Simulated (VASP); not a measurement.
Here is a VASP 6.6.1 calculation.

File INCAR:

```
SYSTEM = InSb
PREC = Accurate
ENCUT = 400
EDIFF = 1E-6
ISMEAR = 0
SIGMA = 0.05
LREAL = .FALSE.
LASPH = .TRUE.
NELM = 120
ALGO = Normal
ISIF = 2
LWAVE = .FALSE.
LCHARG = .FALSE.
LDIPOL = .TRUE.
IDIPOL = 3
DIPOL = 0.5 0.5 0.353
GGA = PE
IVDW = 12
NBANDS = 26
GGA_COMPAT = .FALSE.
NELMDL = -8
```

File KPOINTS:

```
Automatic mesh
0
G
  6 6 1
  0 0 0
```

File POSCAR:

```
InSb
1.0
    4.6453220799      0.0000000000      0.0000000000
   -2.3226610400      4.0229669299      0.0000000000
    0.0000000000      0.0000000000     19.0491156800
In Sb
2 2
Direct
    0.3333333333      0.6666666667      0.2849464962
    0.6666666667      0.6666666667      0.4716363531
    0.6666666667      0.3333333333      0.2362314385
    0.3333333333      1.0000000000      0.4189350652
```

Potentials or basis: VASP PAW PBE potentials, release 64 (In_d, Sb).

Launch:

```sh
$ cat potpaw_PBE.64/In_d/POTCAR potpaw_PBE.64/Sb/POTCAR > POTCAR
$ mpirun -np 1 vasp_std > vasp.out
```

(1) What does it give for the largest force?

(2) Estimate the dispersion energy per atom.

(3) Predict the band gap on the k mesh.

Answers

(1) 0.195 eV/Å.

(2) -0.230 eV.

(3) 0.22 eV (least direct gap 0.26 eV).

Caveat: the cell differs from its parent crystal (layers slid over each other, then relaxed in part); semilocal functionals underestimate gaps, and a narrow one can read as zero; spin-orbit coupling is left out, which moves the levels of the heavy elements.

Timing: the PBE+D3(BJ) single point behind this (4 atoms in its input) took 5.5 min of wall time on one MPI rank of Intel Xeon 8481C. The host was shared, so the time is rough.
